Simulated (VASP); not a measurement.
# GaP (Imm2) in VASP: notebook

Runs on GaP. Level: PBE. Tasks: single point.

Program: VASP 6.6.1. These are calculated values, not measurements. Logs are shortened: lines on timing, memory, paths and dates and some standing lists are left out, and cuts for length are marked.

### Step 1. The cell of the first run

Symmetry: Imm2, No. 44, orthorhombic system. The conventional cell has a = 3.835 Å, b = 3.873 Å, c = 5.450 Å, α = 90.00°, β = 90.00°, γ = 90.00°. Within 3.1 Å of Ga (site symmetry mm2) lie 4 P at 2.35 to 2.37 Å. Within 3.1 Å of P (site symmetry mm2) lie 4 Ga at 2.35 to 2.37 Å.

### Step 2. Single point, PBE (strain -0.0100 x Voigt [0, 0, 0, 0, 0, 1])

The input, INCAR:

```
PREC = Accurate
ENCUT = 520
EDIFF = 1E-6
ISMEAR = 0
SIGMA = 0.05
LREAL = False
LASPH = True
NELM = 100
ALGO = Normal
ISIF = 2
LWAVE = False
LCHARG = True
GGA = PE
LELF = True
LVHAR = True
NBANDS = 16
```

The input, KPOINTS:

```
regular mesh
0
Gamma
  8 8 8
```

The input, POSCAR:

```
GaP
1.0
   -0.0136262500      2.7252500000      2.7252500000
    2.7252500000     -0.0136262500      2.7252500000
    2.7116237500      2.7116237500      0.0000000000
Ga P
1 1
Direct
    0.0000000000      0.0000000000      0.0000000000
    0.7500000000      0.7500000000      0.7500000000
```

Potentials or basis: VASP PAW PBE potentials, release 64 (Ga_d, P).

Run with:

```sh
> cat potpaw_PBE.64/Ga_d/POTCAR potpaw_PBE.64/P/POTCAR > POTCAR
> mpirun -np 1 vasp_std > vasp.out
```

OUTCAR:

```text
PREC = Accurate
   ENCUT = 520
   EDIFF = 1E-6
   ISMEAR = 0
   LREAL = False
   LASPH = True
   NELM = 100
   ISIF = 2
   GGA = PE

 ion  position               nearest neighbor table
   1  0.000  0.000  0.000-   2 2.35   2 2.35   2 2.37   2 2.37
   2  0.750  0.750  0.750-   1 2.35   1 2.35   1 2.37   1 2.37

  LATTYP: Found a body centered orthorhombic cell.
 ALAT       =     3.8348150833
 B/A-ratio  =     1.0100502513
 C/A-ratio  =     1.4213201632

  Lattice vectors:

 A1 = (   0.0136262500,  -2.7252500000,  -2.7252500000)
 A2 = (  -0.0136262500,   2.7252500000,  -2.7252500000)
 A3 = (   2.7252500000,  -0.0136262500,   2.7252500000)

Analysis of symmetry for initial positions (statically):
=====================================================================
 Subroutine PRICEL returns:
 Original cell was already a primitive cell.

 Routine SETGRP: Setting up the symmetry group for a
 body centered orthorhombic supercell.

 Subroutine GETGRP returns: Found  4 space group operations
 (whereof  4 operations were pure point group operations)
 out of a pool of  8 trial point group operations.

The static configuration has the point symmetry C_2v.

Analysis of symmetry for dynamics (positions and initial velocities):
=====================================================================
 Subroutine PRICEL returns:
 Original cell was already a primitive cell.

 Routine SETGRP: Setting up the symmetry group for a
 body centered orthorhombic supercell.

 Subroutine GETGRP returns: Found  4 space group operations
 (whereof  4 operations were pure point group operations)
 out of a pool of  8 trial point group operations.

The dynamic configuration has the point symmetry C_2v.

 Subroutine INISYM returns: Found  4 space group operations
 (whereof  4 operations are pure point group operations),
 and found     1 'primitive' translations

----------------------------------------------------------------------------------------

                                     Primitive cell

  volume of cell :      40.4798

  direct lattice vectors                    reciprocal lattice vectors
    -0.013626250  2.725250000  2.725250000    -0.182556623  0.182556623  0.183469406
     2.725250000 -0.013626250  2.725250000     0.182556623 -0.182556623  0.183469406
     2.711623750  2.711623750  0.000000000     0.184391363  0.184391363 -0.183469406
[... 70 lines left out ...]
   dimension x,y,z NGXF=    60 NGYF=   60 NGZF=   60
   ions per type =               1   1
   NGX,Y,Z   is equivalent  to a cutoff of  12.94, 12.94, 13.01 a.u.
   NGXF,Y,Z  is equivalent  to a cutoff of  25.88, 25.88, 26.01 a.u.
 SYSTEM =  unknown system
   PREC   = accura    normal or accurate (medium, high low for compatibility)
   ISTART =      0    job   : 0-new  1-cont  2-samecut
   ICHARG =      2    charge: 1-file 2-atom 10-const
   ISPIN  =      1    spin polarized calculation?
   LNONCOLLINEAR =      F non collinear calculations
   LSORBIT =      F    spin-orbit coupling
   LASPH  =      T    aspherical Exc in radial PAW
   ENCUT  =  520.0 eV  38.22 Ry    6.18 a.u.   7.17  7.17  7.13*2*pi/ulx,y,z
   NELM   =    100;   NELMIN=  2; NELMDL= -5     # of ELM steps
   EDIFF  = 0.1E-05   stopping-criterion for ELM
   LREAL  =      F    real-space projection
[... 7 lines left out ...]
   TEBEG  =    0.0;   TEEND  =   0.0 temperature during run
   PSTRESS=    0.0 pullay stress
   NELECT =      18.0000    total number of electrons
   NUPDOWN=      -1.0000    fix difference up-down
   EMIN   =  10.00;   EMAX   =-10.00  energy-range for DOS
   EFERMI =   0.00;   METHOD = LEGACY
   ISMEAR =     0;   SIGMA  =   0.05  broadening in eV -4-tet -1-fermi 0-gaus
   EFERMI_NEDOS =   21; number of points for ismear=-14 and -15
   IALGO  =     38    algorithm
   IMIX   =      4    mixing-type and parameters
     AMIX     =   0.40;   BMIX     =  1.00
     AMIX_MAG =   1.60;   BMIX_MAG =  1.00
  volume/ion in A,a.u.               =      20.24       136.59
  Fermi-wavevector in a.u.,A,eV,Ry     =   1.249548  2.361303 21.243731  1.561370
  Thomas-Fermi vector in A             =   2.383583
   LORBIT       =      0    0 simple, 1 ext, 2 COOP (PROOUT), +10 PAW based schemes
   GGA     = PE    functional components
   LHFCALC =     F    Hartree Fock is set to
   AEXX    =    0.0000 exact exchange contribution
   IVDW    =     0    specifies the selected vdW correction
   LEPSILON=     F    determine dielectric tensor
   LRPA    =     F    only Hartree local field effects (RPA)
 non-spin polarized calculation
 Gauss-broadening in eV      SIGMA  =   0.05
  energy-cutoff  :      520.00
  volume of cell :       40.48
 maximum number of plane-waves:      1106
 NGX is ok and might be reduce to    30
   NGX = 15   NGY = 15   NGZ = 15

 number of electron      17.9999989 magnetization

 Free energy of the ion-electron system (eV)
  ---------------------------------------------------
  ext. energy  EPLUGINS =         0.00000000
  ---------------------------------------------------
  free energy    TOTEN  =        -9.11495585 eV

  energy without entropy =       -9.11495585  energy(sigma->0) =       -9.11495585

 E-fermi :   4.8768     XC(G=0):  -9.8331

 val. band max:        4.6685787334   @ k =   0.0000   0.0000   0.0000
 cond. band min:       6.2830446109   @ k =   0.0000   0.0000   0.5000
 fundamental gap:      1.6144658775
 Fermi energy:         4.8768209611

 k-point     1 :       0.0000    0.0000    0.0000
  band No.  band energies     occupation
      1      -9.8998      2.00000
      2      -9.8986      2.00000
      3      -9.8973      2.00000
      4      -9.7989      2.00000
      5      -9.7988      2.00000
      6      -7.8396      2.00000
[... 433 lines left out ...]
      3      -9.8791      2.00000
      4      -9.8059      2.00000
      5      -9.7927      2.00000
      6      -7.1245      2.00000
[... 8 lines left out ...]
     15      14.6934      0.00000
     16      15.8098      0.00000

 [... further k-points ...]
[... 5 lines left out ...]
  --------------------------------------------------------------------------------------
  -------------------------------------------------------------------------------------
  Total        0.6162882      0.6162882      0.6149769      0.2295232      0.0000000     -0.0000000
  in kB       24.3924965     24.3924965     24.3405963      9.0844566      0.0000000     -0.0000000
  external PRESSURE =      24.3751965 kB  Pullay stress =       0.0000000 kB

 VOLUME and BASIS-vectors are now :
 -----------------------------------------------------------------------------
  energy-cutoff  :      520.00
  volume of cell :       40.48
      direct lattice vectors                 reciprocal lattice vectors
    -0.013626250  2.725250000  2.725250000    -0.182556623  0.182556623  0.183469406
     2.725250000 -0.013626250  2.725250000     0.182556623 -0.182556623  0.183469406
     2.711623750  2.711623750  0.000000000     0.184391363  0.184391363 -0.183469406

 POSITION                                       TOTAL-FORCE (eV/Angst)
 -----------------------------------------------------------------------------------
      0.00000      0.00000      0.00000        -0.000000     -0.000000      0.077626
      4.06744      4.06744      4.08788         0.000000      0.000000     -0.077626
 -----------------------------------------------------------------------------------
    total drift:                               -0.000001     -0.000001     -0.000023

  FREE ENERGIE OF THE ION-ELECTRON SYSTEM (eV)
  ---------------------------------------------------
  free  energy   TOTEN  =        -9.1149558503 eV

  energy  without entropy=       -9.1149558503  energy(sigma->0) =       -9.11495585
```

OSZICAR:

```text
N       E                     dE             d eps       ncg     rms          rms(c)
DAV:   1     0.824717015734E+02    0.82472E+02   -0.90113E+03  3144   0.162E+03
DAV:   2    -0.300699612683E+01   -0.85479E+02   -0.81525E+02  3560   0.317E+02
DAV:   3    -0.928162813143E+01   -0.62746E+01   -0.62550E+01  3840   0.655E+01
DAV:   4    -0.938258286519E+01   -0.10095E+00   -0.10093E+00  3752   0.902E+00
DAV:   5    -0.938455634950E+01   -0.19735E-02   -0.19734E-02  3952   0.111E+00    0.425E+00
DAV:   6    -0.914134967620E+01    0.24321E+00   -0.37895E-01  4744   0.105E+01    0.281E+00
DAV:   7    -0.911411724717E+01    0.27232E-01   -0.95334E-02  4112   0.207E+00    0.112E+00
DAV:   8    -0.911441340533E+01   -0.29616E-03   -0.13342E-02  3576   0.139E+00    0.199E-01
DAV:   9    -0.911481443159E+01   -0.40103E-03   -0.13190E-03  3872   0.496E-01    0.798E-02
DAV:  10    -0.911488563370E+01   -0.71202E-04   -0.11254E-04  4800   0.118E-01    0.389E-02
DAV:  11    -0.911495616733E+01   -0.70534E-04   -0.95416E-05  3592   0.800E-02    0.499E-03
DAV:  12    -0.911495585035E+01    0.31698E-06   -0.26978E-06  3656   0.212E-02
   1 F= -.91149559E+01 E0= -.91149559E+01  d E =-.170283E-11
```

stdout:

```text
POSCAR found type information on POSCAR GaP
 POSCAR found :  2 types and       2 ions
 scaLAPACK will be used
 LDA part: xc-table for (Slater+PW92), standard interpolation
 POSCAR, INCAR and KPOINTS ok, starting setup
 FFT: planning ... GRIDC
 FFT: planning ... GRID_SOFT
 FFT: planning ... GRID
 WAVECAR not read
 entering main loop
```

Wall time 48 s (1 thread of AMD EPYC 7R13 (Zen 3), shared host); peak memory 0.18 GiB.

Results:

- Free energy: -9.1150 eV
- Pressure: 2.4 GPa
- Largest force: 0.078 eV/Å
- Band gap on the k mesh: 1.61 eV (least direct gap 1.81 eV)

Forces on the atoms (eV/Å):
```
Ga   0.000  0.000  0.078
P    0.000  0.000 -0.078
```

Levels at points of the mesh, in eV from the valence-band top:
```tsv
k point	band 6	band 7	band 8	band 9	band 10	band 11	band 12	band 13
(0.00, 0.00, 0.00)	-12.51	-0.03	-0.02	0.00	1.81	3.80	3.88	3.94
(0.50, 0.00, 0.00)	-10.47	-6.64	-1.11	-1.11	1.70	4.68	4.76	8.29
(0.50, 0.50, 0.00)	-9.54	-6.77	-2.75	-2.65	1.62	1.83	10.57	10.59
(0.00, 0.00, 0.50)	-10.41	-6.65	-1.16	-1.15	1.61	4.65	4.73	8.25
(0.50, 0.00, 0.50)	-9.54	-6.77	-2.70	-2.70	1.64	1.81	10.56	10.58
```

Caveat: the cell differs from its parent crystal (strain -0.0100 x Voigt [0, 0, 0, 0, 0, 1]).

### Step 3. Single point, PBE (strain +0.0050 x Voigt [0, 0, 0, 0, 0, 1])

The input, INCAR:

```
SYSTEM = GaP
PREC = Accurate ; ENCUT = 520
EDIFF = 1E-6 ; ISMEAR = 0
SIGMA = 0.05 ; LREAL = .FALSE.
LASPH = .TRUE. ; NELM = 80
ALGO = Normal ; ISIF = 2
LWAVE = .FALSE. ; LCHARG = .TRUE.
GGA = PE ; LELF = .TRUE.
LVHAR = .TRUE. ; NBANDS = 16
```

The input, KPOINTS:

```
Automatic mesh
0
G
  8 8 8
  0 0 0
```

The input, POSCAR:

```
GaP
1.0
    0.0068131250      2.7252500000      2.7252500000
    2.7252500000      0.0068131250      2.7252500000
    2.7320631250      2.7320631250      0.0000000000
Ga P
1 1
Direct
    0.0000000000      0.0000000000      0.0000000000
    0.7500000000      0.7500000000      0.7500000000
```

Potentials or basis: VASP PAW PBE potentials, release 64 (Ga_d, P).

Run with:

```sh
> cat potpaw_PBE.64/Ga_d/POTCAR potpaw_PBE.64/P/POTCAR > POTCAR
> mpirun -np 1 vasp_std > vasp.out
```

Wall time 49 s (1 thread of AMD EPYC 7R13 (Zen 3), shared host); peak memory 0.18 GiB.

Results (log left out):

* Free energy: -9.1158 eV
* Pressure: 2.4 GPa
* Largest force: 0.039 eV/Å
* Band gap on the k mesh: 1.63 eV (least direct gap 1.82 eV)

Forces on the atoms (eV/Å):
```
Ga   0.000  0.000 -0.039
P    0.000  0.000  0.039
```

Stress tensor (GPa, compression positive):
```
 2.43 -0.45  0.00
-0.45  2.43  0.00
 0.00  0.00  2.42
```

Levels at points of the mesh, in eV from the valence-band top:
```tsv
k point	band 6	band 7	band 8	band 9	band 10	band 11	band 12	band 13
(0.00, 0.00, 0.00)	-12.50	-0.02	-0.01	0.00	1.82	3.85	3.88	3.92
(0.50, 0.00, 0.00)	-10.42	-6.64	-1.14	-1.14	1.64	4.68	4.72	8.27
(0.50, 0.50, 0.00)	-9.53	-6.76	-2.71	-2.66	1.64	1.82	10.58	10.60
(0.00, 0.00, 0.50)	-10.45	-6.64	-1.11	-1.11	1.69	4.70	4.74	8.29
(0.50, 0.00, 0.50)	-9.53	-6.76	-2.69	-2.69	1.65	1.81	10.58	10.59
```

Caveat: the cell differs from its parent crystal (strain +0.0050 x Voigt [0, 0, 0, 0, 0, 1]). A k mesh can miss the band edges.

[end of part 1 of 3]
